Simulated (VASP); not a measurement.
# Ga (Cmcm) in VASP: single point with PBEsol

Aim: the single point of Ga with PBEsol.

All numbers are computed with VASP 6.6.1; they aren't measurements. Logs are shortened: lines on timing, memory, paths and dates and some standing lists are left out, and cuts for length are marked.

## 1. The cell of the first run

Symmetry: Cmcm, No. 63, orthorhombic system. Conventional cell: a = 2.900 Å, b = 8.130 Å, c = 3.170 Å, α = 90.00°, β = 90.00°, γ = 90.00°. Ga (site symmetry m2m) has 10 Ga at 2.68 to 3.17 Å within 3.5 Å.

## 2. Single point, PBEsol

INCAR reads:

```
SYSTEM = Ga
PREC = Accurate
ENCUT = 500
EDIFF = 1E-6
ISMEAR = -1
SIGMA = 0.05
LREAL = .FALSE.
LASPH = .TRUE.
NELM = 120
ALGO = Normal
ISIF = 2
LWAVE = .FALSE.
LCHARG = .FALSE.
GGA = PS
NBANDS = 20
GGA_COMPAT = .FALSE.
```

KPOINTS reads:

```
regular mesh
0
G
  8 8 7
  0 0 0
```

POSCAR reads:

```
Ga
1.0
    1.4500000000     -4.0650000000      0.0000000000
    1.4500000000      4.0650000000      0.0000000000
    0.0000000000      0.0000000000      3.1700000000
Ga
2
Direct
    0.8670000000      0.1330000000      0.2500000000
    0.1330000000      0.8670000000      0.7500000000
```

Potentials or basis: VASP PAW PBE potentials, release 64 (Ga_d).

On the command line:

```console
> cat potpaw_PBE.64/Ga_d/POTCAR > POTCAR
> mpirun -np 1 vasp_std > vasp.out
```

OUTCAR:

```text
SYSTEM = Ga
   PREC = Accurate
   ENCUT = 500
   EDIFF = 1E-6
   ISMEAR = -1
   LREAL = .FALSE.
   LASPH = .TRUE.
   NELM = 120
   ISIF = 2
   GGA = PS

 ion  position               nearest neighbor table
   1  0.867  0.133  0.250-   2 2.68   2 2.68   2 2.87   2 2.87   2 2.87   2 2.87
   2  0.133  0.867  0.750-   1 2.68   1 2.68   1 2.87   1 2.87   1 2.87   1 2.87

  LATTYP: Found a base centered orthorhombic cell.
 ALAT       =     2.9000000000
 B/A-ratio  =     2.8034482759
 C/A-ratio  =     1.0931034483

  Lattice vectors:

 A1 = (   1.4500000000,  -4.0650000000,   0.0000000000)
 A2 = (   1.4500000000,   4.0650000000,   0.0000000000)
 A3 = (   0.0000000000,   0.0000000000,   3.1700000000)

Analysis of symmetry for initial positions (statically):
=====================================================================
 Subroutine PRICEL returns:
 Original cell was already a primitive cell.

 Routine SETGRP: Setting up the symmetry group for a
 base centered orthorhombic supercell.

 Subroutine GETGRP returns: Found  8 space group operations
 (whereof  4 operations were pure point group operations)
 out of a pool of  8 trial point group operations.

The static configuration has the point symmetry C_2h.
 The point group associated with its full space group is D_2h.

Analysis of symmetry for dynamics (positions and initial velocities):
=====================================================================
 Subroutine PRICEL returns:
 Original cell was already a primitive cell.

 Routine SETGRP: Setting up the symmetry group for a
 base centered orthorhombic supercell.

 Subroutine GETGRP returns: Found  8 space group operations
 (whereof  4 operations were pure point group operations)
 out of a pool of  8 trial point group operations.

The dynamic configuration has the point symmetry C_2h.
 The point group associated with its full space group is D_2h.

 Subroutine INISYM returns: Found  8 space group operations
 (whereof  4 operations are pure point group operations),
 and found     1 'primitive' translations

----------------------------------------------------------------------------------------

                                     Primitive cell

  volume of cell :      37.3695

  direct lattice vectors                    reciprocal lattice vectors
     1.450000000 -4.065000000  0.000000000     0.344827586 -0.123001230  0.000000000
     1.450000000  4.065000000  0.000000000     0.344827586  0.123001230  0.000000000
     0.000000000  0.000000000  3.170000000     0.000000000  0.000000000  0.315457413

  length of vectors
     4.315868974  4.315868974  3.170000000     0.366108409  0.366108409  0.315457413

  position of ions in fractional coordinates (direct lattice)
     0.867000000  0.133000000  0.250000000
     0.133000000  0.867000000  0.750000000

  ion indices of the primitive-cell ions
   primitive index   ion index
                 1           1
                 2           2

----------------------------------------------------------------------------------------

 KPOINTS: regular mesh

Automatic generation of k-mesh.
 Grid dimensions read from file:
 generate k-points for:    8    8    7

 Generating k-lattice:

  Cartesian coordinates                     Fractional coordinates (reciprocal lattice)
     0.043103448 -0.015375154  0.000000000     0.125000000  0.000000000  0.000000000
     0.043103448  0.015375154  0.000000000     0.000000000  0.125000000  0.000000000
     0.000000000  0.000000000  0.045065345     0.000000000  0.000000000  0.142857143

  Length of vectors
     0.045763551  0.045763551  0.045065345

  Shift w.r.t. Gamma in fractional coordinates (k-lattice)
     0.000000000  0.000000000  0.000000000

 Subroutine IBZKPT returns following result:
 ===========================================

 Found     84 irreducible k-points:

 Following reciprocal coordinates:
            Coordinates               Weight
  0.000000  0.000000  0.000000      1.000000
  0.125000 -0.000000  0.000000      4.000000
  0.250000 -0.000000  0.000000      4.000000
  0.375000 -0.000000  0.000000      4.000000
  0.500000 -0.000000  0.000000      2.000000
  0.125000  0.125000  0.000000      2.000000
[... 16 lines left out ...]
  0.125000 -0.000000  0.142857      8.000000
  0.250000 -0.000000  0.142857      8.000000
 [... further k-points ...]
   k-points           NKPTS =     84   k-points in BZ     NKDIM =     84   number of bands    NBANDS=     20
   number of dos      NEDOS =    301   number of ions     NIONS =      2
   total plane-waves  NPLWV =  24576
   dimension x,y,z NGX =    32 NGY =   32 NGZ =   24
   dimension x,y,z NGXF=    64 NGYF=   64 NGZF=   48
   ions per type =               2
   NGX,Y,Z   is equivalent  to a cutoff of  12.33, 12.33, 12.59 a.u.
   NGXF,Y,Z  is equivalent  to a cutoff of  24.65, 24.65, 25.17 a.u.
 SYSTEM =  Ga
   PREC   = accura    normal or accurate (medium, high low for compatibility)
   ISTART =      0    job   : 0-new  1-cont  2-samecut
   ICHARG =      2    charge: 1-file 2-atom 10-const
   ISPIN  =      1    spin polarized calculation?
   LNONCOLLINEAR =      F non collinear calculations
   LSORBIT =      F    spin-orbit coupling
   LASPH  =      T    aspherical Exc in radial PAW
   ENCUT  =  500.0 eV  36.75 Ry    6.06 a.u.   7.87  7.87  5.78*2*pi/ulx,y,z
   NELM   =    120;   NELMIN=  2; NELMDL= -5     # of ELM steps
   EDIFF  = 0.1E-05   stopping-criterion for ELM
   LREAL  =      F    real-space projection
   EDIFFG = 0.1E-04   stopping-criterion for IOM
   NSW    =      0    number of steps for IOM
   IBRION =     -1    ionic relax: 0-MD 1-quasi-New 2-CG
   NFREE  =      0    steps in history (QN), initial steepest desc. (CG)
   ISIF   =      2    stress and relaxation
   ISYM   =      2    0-nonsym 1-usesym 2-fastsym
   POTIM  = 0.5000    time-step for ionic-motion
   TEBEG  =    0.0;   TEEND  =   0.0 temperature during run
   PSTRESS=    0.0 pullay stress
   NELECT =      26.0000    total number of electrons
   NUPDOWN=      -1.0000    fix difference up-down
   EMIN   =  10.00;   EMAX   =-10.00  energy-range for DOS
   EFERMI =   0.00;   METHOD = LEGACY
   ISMEAR =    -1;   SIGMA  =   0.05  broadening in eV -4-tet -1-fermi 0-gaus
   EFERMI_NEDOS =   21; number of points for ismear=-14 and -15
   IALGO  =     38    algorithm
   IMIX   =      4    mixing-type and parameters
     AMIX     =   0.40;   BMIX     =  1.00
     AMIX_MAG =   1.60;   BMIX_MAG =  1.00
  volume/ion in A,a.u.               =      18.68       126.09
  Fermi-wavevector in a.u.,A,eV,Ry     =   1.450641  2.741314 28.631555  2.104360
  Thomas-Fermi vector in A             =   2.568230
   LORBIT       =      0    0 simple, 1 ext, 2 COOP (PROOUT), +10 PAW based schemes
   GGA     = PS    functional components
   LHFCALC =     F    Hartree Fock is set to
   AEXX    =    0.0000 exact exchange contribution
   IVDW    =     0    specifies the selected vdW correction
   LEPSILON=     F    determine dielectric tensor
   LRPA    =     F    only Hartree local field effects (RPA)
 non-spin polarized calculation
  energy-cutoff  :      500.00
  volume of cell :       37.37
 maximum number of plane-waves:       978
   NGX = 15   NGY = 15   NGZ = 11

 number of electron      26.0000003 magnetization

 Free energy of the ion-electron system (eV)
  ---------------------------------------------------
  ext. energy  EPLUGINS =         0.00000000
  ---------------------------------------------------
  free energy    TOTEN  =        -6.64289943 eV

  energy without entropy =       -6.63488061  energy(sigma->0) =       -6.63889002

 E-fermi :   5.5663     XC(G=0): -11.1583

 val. band max:        5.5377186539   @ k =   0.1250   0.1250   0.2857
 cond. band min:       5.5917573735   @ k =  -0.3750   0.1250   0.0000
 fundamental gap:      0.0540387196
 Fermi energy:         5.5663230376

 k-point     1 :       0.0000    0.0000    0.0000
  band No.  band energies     occupation
      1      -9.6437      2.00000
      2      -9.6189      2.00000
      3      -9.5424      2.00000
      4      -9.5278      2.00000
      5      -9.3365      2.00000
      6      -9.3223      2.00000
[... 12 lines left out ...]
     19      16.7412      0.00000
     20      17.2155      0.00000

 k-point     2 :       0.1250   -0.0000    0.0000
  band No.  band energies     occupation
      1      -9.6283      2.00000
      2      -9.6090      2.00000
      3      -9.5306      2.00000
      4      -9.4756      2.00000
      5      -9.3539      2.00000
      6      -9.3415      2.00000
[... 12 lines left out ...]
     19      17.6150      0.00000
     20      19.6752      0.00000

 k-point     3 :       0.2500   -0.0000    0.0000
  band No.  band energies     occupation
      1      -9.5921      2.00000
      2      -9.5860      2.00000
      3      -9.4913      2.00000
      4      -9.4384      2.00000
      5      -9.3904      2.00000
      6      -9.3364      2.00000
[... 12 lines left out ...]
     19      17.8722      0.00000
     20      20.7417      0.00000

 k-point     4 :       0.3750   -0.0000    0.0000
  band No.  band energies     occupation
      1      -9.5643      2.00000
      2      -9.5635      2.00000
      3      -9.4843      2.00000
      4      -9.4644      2.00000
      5      -9.4431      2.00000
      6      -9.3306      2.00000
[... 12 lines left out ...]
     19      16.8701      0.00000
     20      18.6454      0.00000

 k-point     5 :       0.5000   -0.0000    0.0000
  band No.  band energies     occupation
      1      -9.5647      2.00000
      2      -9.5551      2.00000
      3      -9.4803      2.00000
      4      -9.4707      2.00000
      5      -9.4670      2.00000
      6      -9.3426      2.00000
[... 12 lines left out ...]
     19      16.5698      0.00000
     20      17.1077      0.00000

 k-point     6 :       0.1250    0.1250    0.0000
  band No.  band energies     occupation
      1      -9.6014      2.00000
      2      -9.5989      2.00000
      3      -9.4803      2.00000
      4      -9.4200      2.00000
      5      -9.3725      2.00000
      6      -9.3617      2.00000
[... 12 lines left out ...]
     19      18.4920      0.00000
     20      20.9992      0.00000

 k-point     7 :       0.2500    0.1250    0.0000
  band No.  band energies     occupation
      1      -9.5822      2.00000
      2      -9.5653      2.00000
      3      -9.5100      2.00000
      4      -9.4173      2.00000
      5      -9.4131      2.00000
      6      -9.3525      2.00000
[... 12 lines left out ...]
     19      18.1424      0.00000
     20      19.3541      0.00000
[... 277 lines left out ...]
 k-point    20 :      -0.3750    0.3750    0.0000
  band No.  band energies     occupation
      1      -9.6574      2.00000
      2      -9.5286      2.00000
      3      -9.4872      2.00000
      4      -9.4268      2.00000
      5      -9.4239      2.00000
      6      -9.3625      2.00000
[... 12 lines left out ...]
     19      15.0145      0.00000
     20      18.2419      0.00000

 k-point    21 :       0.5000    0.5000    0.0000
  band No.  band energies     occupation
      1      -9.6656      2.00000
      2      -9.4897      2.00000
      3      -9.4391      2.00000
      4      -9.4357      2.00000
      5      -9.4322      2.00000
      6      -9.3670      2.00000
[... 12 lines left out ...]
     19      16.1564      0.00000
     20      16.2080      0.00000

 k-point    22 :       0.0000    0.0000    0.1429
  band No.  band energies     occupation
      1      -9.6325      2.00000
      2      -9.6057      2.00000
      3      -9.5407      2.00000
      4      -9.4988      2.00000
      5      -9.3687      2.00000
      6      -9.3657      2.00000
[... 12 lines left out ...]
     19      15.1351      0.00000
     20      16.9855      0.00000

 k-point    23 :       0.1250   -0.0000    0.1429
  band No.  band energies     occupation
      1      -9.6200      2.00000
      2      -9.5907      2.00000
      3      -9.5218      2.00000
      4      -9.4597      2.00000
      5      -9.3989      2.00000
      6      -9.3656      2.00000
[... 12 lines left out ...]
     19      16.0082      0.00000
     20      19.7896      0.00000

 k-point    24 :       0.2500   -0.0000    0.1429
  band No.  band energies     occupation
      1      -9.5973      2.00000
      2      -9.5569      2.00000
      3      -9.4865      2.00000
      4      -9.4542      2.00000
      5      -9.4025      2.00000
      6      -9.3435      2.00000
[... 12 lines left out ...]
     19      17.2516      0.00000
     20      18.1062      0.00000

 [... further k-points ...]

------------------------ aborting loop because EDIFF is reached ----------------------------------------

  FORCE on cell =-STRESS in cart. coord.  units (eV):
  Direction    XX          YY          ZZ          XY          YZ          ZX
  --------------------------------------------------------------------------------------
  -------------------------------------------------------------------------------------
  Total       -0.6266774     -0.1839518     -0.5952304      0.0000000      0.0000000      0.0000000
  in kB      -26.8680900     -7.8867279    -25.5198349      0.0000000      0.0000000      0.0000000
  external PRESSURE =     -20.0915509 kB  Pullay stress =       0.0000000 kB

 VOLUME and BASIS-vectors are now :
 -----------------------------------------------------------------------------
  energy-cutoff  :      500.00
  volume of cell :       37.37
      direct lattice vectors                 reciprocal lattice vectors
     1.450000000 -4.065000000  0.000000000     0.344827586 -0.123001230  0.000000000
     1.450000000  4.065000000  0.000000000     0.344827586  0.123001230  0.000000000
     0.000000000  0.000000000  3.170000000     0.000000000  0.000000000  0.315457413

 POSITION                                       TOTAL-FORCE (eV/Angst)
 -----------------------------------------------------------------------------------
      1.45000     -2.98371      0.79250         0.000000      0.232097     -0.000000
      1.45000      2.98371      2.37750         0.000000     -0.232097      0.000000
 -----------------------------------------------------------------------------------
    total drift:                                0.000000      0.000000     -0.000000

  FREE ENERGIE OF THE ION-ELECTRON SYSTEM (eV)
  ---------------------------------------------------
  free  energy   TOTEN  =        -6.6428994257 eV

  energy  without entropy=       -6.6348806098  energy(sigma->0) =       -6.63889002
```

It took 59 s on 1 thread of AMD EPYC 7R43 (Zen 3), shared host; peak memory 0.15 GiB.

What came out:

```
Free energy            : -6.6429 eV
Pressure               : -2.0 GPa
Largest force          : 0.232 eV/Å
Band gap on the k mesh : zero (bands 13 and 14 overlap by 8.42 eV)
```

Forces on the atoms (eV/Å):
```
Ga   0.000  0.232  0.000
Ga   0.000 -0.232  0.000
```

Stress tensor (GPa, compression positive):
```
-2.69  0.00  0.00
 0.00 -0.79  0.00
 0.00  0.00 -2.55
```

Caveat: the PAW data sets were made with another functional, which shifts forces and pressure a little.

The gap in the log of VASP goes by the Fermi energy; the results here count the filled bands.